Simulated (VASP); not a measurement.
A run of VASP 6.6.1 is set up as follows.

Contents of INCAR:

```
PREC = Accurate ; ENCUT = 410
EDIFF = 1E-6 ; ISMEAR = 0
SIGMA = 0.1 ; LREAL = False
LASPH = True ; NELM = 120
ALGO = Normal ; ISIF = 2
LWAVE = False ; LCHARG = False
LDIPOL = True ; IDIPOL = 3
DIPOL = 0.5 0.5 0.351 ; GGA = PE
NBANDS = 38 ; GGA_COMPAT = False
NELMDL = -8
```

File KPOINTS:

```
regular mesh
0
Gamma
  9 9 1
```

File POSCAR:

```
SiGe4
1.0
    4.0740542171      0.0000000000      0.0000000000
   -2.0370271085      3.5282344484      0.0000000000
    0.0000000000      0.0000000000     19.7403205846
Ge Si
4 1
Direct
    0.3333333334      0.6666666667      0.2026309544
    0.0000000000      0.0000000000      0.2447585800
    0.0000000000      0.0000000000      0.3792011874
    0.6666666667      0.3333333333      0.4174360061
    0.8888888889      0.7777777778      0.5109770463
```

Potentials or basis: VASP PAW PBE potentials, release 64 (Ge_d, Si).

Command:

```console
$ cat potpaw_PBE.64/Ge_d/POTCAR potpaw_PBE.64/Si/POTCAR > POTCAR
$ mpirun -np 1 vasp_std > vasp.out
```

(1) What does it give for the band gap on the k mesh?

(2) What does it give for the largest force?

Answers

(1) zero (bands 30 and 31 overlap by 0.43 eV).

(2) 0.987 eV/Å.

The PBE single point behind this (5 atoms in its input) needed 4.5 min on one MPI rank of Intel Xeon (Emerald Rapids). The host was shared, so the time is rough.
